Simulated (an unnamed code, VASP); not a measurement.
# Two plane-wave programs on Ti

```xyz
2
Lattice="2.9383 0.0000 0.0000 -1.4691 2.5446 0.0000 0.0000 0.0000 4.6506" Properties=species:S:1:pos:R:3 pbc="T T T"
Ti   -0.1125    1.6964    1.1626
Ti    1.5816    0.8482    3.4879
```

Change from the starting cell: mode 4 frozen in at -0.113 Å, equal normal strain along x, y and z +0.0000.

Alike in both runs: task single point; functional PBE; k mesh 18 × 18 × 10; occupations gaussian, width 0.15 eV; no spin polarisation.

|  | VASP | unnamed code |
| --- | --- | --- |
| version | VASP 6.6.1 | unnamed code |
| potentials or method | VASP PAW PBE potentials, release 64 (Ti_sv) | scalar-relativistic, plane waves, PAW |
| plane-wave cutoff (eV) | 520 | 520 |
| valence electrons in the cell | 24 | 24 |

```csv
,VASP,unnamed code,unnamed code less VASP
gap on the k mesh at the Fermi level (eV),none,none,-
pressure (GPa),-0.4,-0.1,+0.29
"traceless stress, the component that is largest in VASP (GPa)",2.63,2.67,+0.032
rms of the force components (eV/Å),0.173,0.173,-0.0003
```

Atom by atom the forces differ by 0.001 eV/Å (rms over components). A gap of «none» marks a metal or a gap that the smearing closes. The functional is the same, so the differences come from potentials, cutoffs and numerics.

Time and hardware:

|  | VASP | unnamed code |
| --- | --- | --- |
| wall time | not given | 58 s |
| run on | 1 core | 1 thread |
| processor | Intel Xeon 6975P-C (Granite Rapids) | Arm Neoverse N1 |
| launch command | `mpirun -np 1 vasp_std > vasp.out` | `dft run input.yaml --threads 1 --pin off --max-ram 2048MiB --backend cpu --events-out ev --progress --plain --runs-dir out` |

Each run was timed once on a host shared with other jobs, which can slow it. A run may also have computed things that aren't shown. The unnamed code was a development build.
